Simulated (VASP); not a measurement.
# C in VASP: notebook

C is run at these levels: LDA; tasks: single point.

Program: VASP 6.6.1. These are calculated values, not measurements. Logs are shortened: lines on timing, memory, paths and dates and some standing lists are left out, and cuts for length are marked.

### 1 The cell of the first run

The cell holds a slab with vacuum, 2 atoms: a = 2.640 Å, b = 2.640 Å, c = 28.000 Å, α = 90.00°, β = 90.00°, γ = 120.00°.

### 2 Single point, LDA

INCAR

```
SYSTEM = C
PREC = Accurate
ENCUT = 520
EDIFF = 1E-6
ISMEAR = 0
SIGMA = 0.1
LREAL = .FALSE.
LASPH = .TRUE.
NELM = 120
ALGO = Normal
ISIF = 2
LWAVE = .FALSE.
LCHARG = .FALSE.
LDIPOL = .TRUE.
IDIPOL = 3
DIPOL = 0.5 0.5 0.500
NBANDS = 11
GGA_COMPAT = .FALSE.
NELMDL = -8
```

KPOINTS

```
regular mesh
0
G
  21 21 1
  0 0 0
```

POSCAR

```
C
1.0
    2.6400000000      0.0000000000      0.0000000000
   -1.3200000000      2.2863070660      0.0000000000
    0.0000000000      0.0000000000     28.0000000000
C
2
Direct
    0.3333333333      0.6666666667      0.5076607143
    0.6666666667      0.3333333333      0.4923392857
```

Potentials or basis: VASP PAW LDA potentials, release 64 (C).

Started as:

```sh
cat potpaw_LDA.64/C/POTCAR > POTCAR
mpirun -np 1 vasp_std > vasp.out
```

OUTCAR:

```text
SYSTEM = C
   PREC = Accurate
   ENCUT = 520
   EDIFF = 1E-6
   ISMEAR = 0
   LREAL = .FALSE.
   LASPH = .TRUE.
   NELM = 120
   ISIF = 2
   NELMDL = -8

 ion  position               nearest neighbor table
   1  0.333  0.667  0.508-   2 1.58   2 1.58   2 1.58
   2  0.667  0.333  0.492-   1 1.58   1 1.58   1 1.58

  LATTYP: Found a hexagonal cell.
 ALAT       =     2.6400000000
 C/A-ratio  =    10.6060606061

  Lattice vectors:

 A1 = (   2.6400000000,   0.0000000000,   0.0000000000)
 A2 = (  -1.3200000000,   2.2863070660,   0.0000000000)
 A3 = (   0.0000000000,   0.0000000000,  28.0000000000)

Analysis of symmetry for initial positions (statically):
=====================================================================
 Subroutine PRICEL returns:
 Original cell was already a primitive cell.

 Routine SETGRP: Setting up the symmetry group for a
 hexagonal supercell.

 Subroutine GETGRP returns: Found 12 space group operations
 (whereof 12 operations were pure point group operations)
 out of a pool of 24 trial point group operations.

The static configuration has the point symmetry D_3d.

Analysis of symmetry for dynamics (positions and initial velocities):
=====================================================================
 Subroutine PRICEL returns:
 Original cell was already a primitive cell.

 Routine SETGRP: Setting up the symmetry group for a
 hexagonal supercell.

 Subroutine GETGRP returns: Found 12 space group operations
 (whereof 12 operations were pure point group operations)
 out of a pool of 24 trial point group operations.

The dynamic configuration has the point symmetry D_3d.

 Subroutine INISYM returns: Found 12 space group operations
 (whereof 12 operations are pure point group operations),
 and found     1 'primitive' translations

----------------------------------------------------------------------------------------

                                     Primitive cell

  volume of cell :     169.0038

  direct lattice vectors                    reciprocal lattice vectors
     2.640000000  0.000000000  0.000000000     0.378787879  0.218693284  0.000000000
    -1.320000000  2.286307066  0.000000000     0.000000000  0.437386568  0.000000000
     0.000000000  0.000000000 28.000000000     0.000000000  0.000000000  0.035714286

  length of vectors
     2.640000000  2.640000000 28.000000000     0.437386568  0.437386568  0.035714286

  position of ions in fractional coordinates (direct lattice)
     0.333333333  0.666666667  0.507660714
     0.666666667  0.333333333  0.492339286

  ion indices of the primitive-cell ions
   primitive index   ion index
                 1           1
                 2           2

----------------------------------------------------------------------------------------

 KPOINTS: regular mesh

Automatic generation of k-mesh.
 Grid dimensions read from file:
 generate k-points for:   21   21    1

 Generating k-lattice:

  Cartesian coordinates                     Fractional coordinates (reciprocal lattice)
     0.018037518  0.010413966  0.000000000     0.047619048  0.000000000  0.000000000
     0.000000000  0.020827932  0.000000000     0.000000000  0.047619048  0.000000000
     0.000000000  0.000000000  0.035714286     0.000000000  0.000000000  1.000000000

  Length of vectors
     0.020827932  0.020827932  0.035714286

  Shift w.r.t. Gamma in fractional coordinates (k-lattice)
     0.000000000  0.000000000  0.000000000

 Subroutine IBZKPT returns following result:
 ===========================================

 Found     48 irreducible k-points:

 Following reciprocal coordinates:
            Coordinates               Weight
  0.000000  0.000000  0.000000      1.000000
  0.047619  0.000000  0.000000      6.000000
  0.095238  0.000000  0.000000      6.000000
  0.142857 -0.000000  0.000000      6.000000
  0.190476  0.000000  0.000000      6.000000
  0.238095 -0.000000  0.000000      6.000000
[... 16 lines left out ...]
  0.142857  0.095238  0.000000     12.000000
  0.190476  0.095238  0.000000     12.000000
 [... further k-points ...]
   k-points           NKPTS =     48   k-points in BZ     NKDIM =     48   number of bands    NBANDS=     11
   number of dos      NEDOS =    301   number of ions     NIONS =      2
   total plane-waves  NPLWV =  84000
   dimension x,y,z NGX =    20 NGY =   20 NGZ =  210
   dimension x,y,z NGXF=    40 NGYF=   40 NGZF=  420
   ions per type =               2
   NGX,Y,Z   is equivalent  to a cutoff of  12.59, 12.59, 12.47 a.u.
   NGXF,Y,Z  is equivalent  to a cutoff of  25.19, 25.19, 24.94 a.u.
 SYSTEM =  C
   PREC   = accura    normal or accurate (medium, high low for compatibility)
   ISTART =      0    job   : 0-new  1-cont  2-samecut
   ICHARG =      2    charge: 1-file 2-atom 10-const
   ISPIN  =      1    spin polarized calculation?
   LNONCOLLINEAR =      F non collinear calculations
   LSORBIT =      F    spin-orbit coupling
   LASPH  =      T    aspherical Exc in radial PAW
   ENCUT  =  520.0 eV  38.22 Ry    6.18 a.u.   4.91  4.91 52.06*2*pi/ulx,y,z
   NELM   =    120;   NELMIN=  2; NELMDL= -8     # of ELM steps
   EDIFF  = 0.1E-05   stopping-criterion for ELM
   LREAL  =      F    real-space projection
   EDIFFG = 0.1E-04   stopping-criterion for IOM
   NSW    =      0    number of steps for IOM
   IBRION =     -1    ionic relax: 0-MD 1-quasi-New 2-CG
   NFREE  =      0    steps in history (QN), initial steepest desc. (CG)
   ISIF   =      2    stress and relaxation
   ISYM   =      2    0-nonsym 1-usesym 2-fastsym
   POTIM  = 0.5000    time-step for ionic-motion
   TEBEG  =    0.0;   TEEND  =   0.0 temperature during run
   PSTRESS=    0.0 pullay stress
   NELECT =       8.0000    total number of electrons
   NUPDOWN=      -1.0000    fix difference up-down
   EMIN   =  10.00;   EMAX   =-10.00  energy-range for DOS
   EFERMI =   0.00;   METHOD = LEGACY
   ISMEAR =     0;   SIGMA  =   0.10  broadening in eV -4-tet -1-fermi 0-gaus
   EFERMI_NEDOS =   21; number of points for ismear=-14 and -15
   IALGO  =     38    algorithm
   IMIX   =      4    mixing-type and parameters
     AMIX     =   0.40;   BMIX     =  1.00
     AMIX_MAG =   1.60;   BMIX_MAG =  1.00
  volume/ion in A,a.u.               =      84.50       570.25
  Fermi-wavevector in a.u.,A,eV,Ry     =   0.592206  1.119107  4.771668  0.350708
  Thomas-Fermi vector in A             =   1.640931
   LORBIT       =      0    0 simple, 1 ext, 2 COOP (PROOUT), +10 PAW based schemes
   GGA     = CA    functional components
   LHFCALC =     F    Hartree Fock is set to
   AEXX    =    0.0000 exact exchange contribution
   IVDW    =     0    specifies the selected vdW correction
   LEPSILON=     F    determine dielectric tensor
   LRPA    =     F    only Hartree local field effects (RPA)
 non-spin polarized calculation
 Gauss-broadening in eV      SIGMA  =   0.10
  energy-cutoff  :      520.00
  volume of cell :      169.00
 maximum number of plane-waves:      4641
 NGX is ok and might be reduce to    20

 dipolmoment           0.000000      0.000000      0.000000 electrons x Angstroem

 number of electron       7.9999999 magnetization

 dipolmoment           0.000000      0.000000     -0.000000 electrons x Angstroem

 Free energy of the ion-electron system (eV)
  ---------------------------------------------------
  ext. energy  EPLUGINS =         0.00000000
  ---------------------------------------------------
  free energy    TOTEN  =       -17.93531397 eV

  energy without entropy =      -17.93480224  energy(sigma->0) =      -17.93505810

 E-fermi :  -4.4555     XC(G=0):  -1.6004

 val. band max:       -4.4554789160   @ k =   0.3333   0.3333   0.0000
 cond. band min:      -4.4554789120   @ k =   0.3333   0.3333   0.0000
 fundamental gap:      0.0000000040
 Fermi energy:        -4.4554789136

 k-point     1 :       0.0000    0.0000    0.0000
  band No.  band energies     occupation
      1     -21.3300      2.00000
      2     -10.2706      2.00000
      3      -5.9564      2.00000
      4      -5.9564      2.00000
      5      -1.5072      0.00000
      6       0.8119      0.00000
      7       1.0080      0.00000
      8       1.4224      0.00000
      9       1.4408      0.00000
     10       2.2968      0.00000
     11       2.4426      0.00000

 k-point     2 :       0.0476    0.0000    0.0000
  band No.  band energies     occupation
      1     -21.2818      2.00000
      2     -10.2192      2.00000
      3      -6.1821      2.00000
      4      -6.0508      2.00000
      5      -1.4718      0.00000
      6       0.8760      0.00000
      7       1.0721      0.00000
      8       1.4872      0.00000
      9       1.4968      0.00000
     10       2.3369      0.00000
     11       2.5072      0.00000

 k-point     3 :       0.0952    0.0000    0.0000
  band No.  band energies     occupation
      1     -21.1373      2.00000
      2     -10.0656      2.00000
      3      -6.8028      2.00000
      4      -6.3094      2.00000
      5      -1.3729      0.00000
      6       1.0679      0.00000
      7       1.2635      0.00000
      8       1.6586      0.00000
      9       1.6814      0.00000
     10       2.4290      0.00000
     11       2.6982      0.00000
[... 267 lines left out ...]
 k-point    23 :       0.1429    0.0952    0.0000
  band No.  band energies     occupation
      1     -20.4198      2.00000
      2      -9.3315      2.00000
      3      -8.9356      2.00000
      4      -7.5441      2.00000
      5      -1.0832      0.00000
      6       2.0205      0.00000
      7       2.1107      0.00000
      8       2.3457      0.00000
      9       2.6498      0.00000
     10       2.9591      0.00000
     11       3.5106      0.00000

 k-point    24 :       0.1905    0.0952    0.0000
  band No.  band energies     occupation
      1     -19.9935      2.00000
      2      -9.9968      2.00000
      3      -8.8554      2.00000
      4      -8.0359      2.00000
      5      -1.1062      0.00000
      6       2.3327      0.00000
      7       2.5880      0.00000
      8       2.8642      0.00000
      9       3.2274      0.00000
     10       3.2697      0.00000
     11       3.7861      0.00000

 [... further k-points ...]

------------------------ aborting loop because EDIFF is reached ----------------------------------------

 vacuum level on the upper side and lower side of the slab       (xc-potential included)        -0.009        -0.009

  FORCE on cell =-STRESS in cart. coord.  units (eV):
  Direction    XX          YY          ZZ          XY          YZ          ZX
  --------------------------------------------------------------------------------------
  -------------------------------------------------------------------------------------
  Total       -7.4388169     -7.4388169     -3.0189808     -0.0000000      0.0000000     -0.0000000
  in kB      -70.5209140    -70.5209140    -28.6203157     -0.0000000      0.0000000     -0.0000000
  external PRESSURE =     -56.5540479 kB  Pullay stress =       0.0000000 kB

 VOLUME and BASIS-vectors are now :
 -----------------------------------------------------------------------------
  energy-cutoff  :      520.00
  volume of cell :      169.00
      direct lattice vectors                 reciprocal lattice vectors
     2.640000000  0.000000000  0.000000000     0.378787879  0.218693284  0.000000000
    -1.320000000  2.286307066  0.000000000     0.000000000  0.437386568  0.000000000
     0.000000000  0.000000000 28.000000000     0.000000000  0.000000000  0.035714286

 POSITION                                       TOTAL-FORCE (eV/Angst)
 -----------------------------------------------------------------------------------
     -0.00000      1.52420     14.21450         0.000000     -0.000000     -7.011938
      1.32000      0.76210     13.78550        -0.000000      0.000000      7.011938
 -----------------------------------------------------------------------------------
    total drift:                               -0.000000      0.000000     -0.000000

  FREE ENERGIE OF THE ION-ELECTRON SYSTEM (eV)
  ---------------------------------------------------
  free  energy   TOTEN  =       -17.9353139717 eV

  energy  without entropy=      -17.9348022351  energy(sigma->0) =      -17.93505810

 vacuum level on the upper side and lower side of the slab         1.012         1.012
```

It took 1.9 min on 1 thread of Intel Xeon 8481C, shared host; peak memory 0.25 GiB.

Results:

| Property | Result |
| --- | --- |
| Free energy | -17.9353 eV |
| Largest force | 7.012 eV/Å |
| Band gap on the k mesh | zero (filled and empty bands touch) |

Forces on the atoms (eV/Å):
```
C    0.000  0.000 -7.012
C    0.000  0.000  7.012
```

Levels at points of the mesh, in eV from the Fermi level:
```csv
k point,band 2,band 3,band 4,band 5,band 6,band 7
"(0.00, 0.00, 0.00)",-5.82,-1.50,-1.50,2.95,5.27,5.46
```

(Continued in part 2 of 2.)

The gap in the log of VASP goes by the Fermi energy; the results here count the filled bands.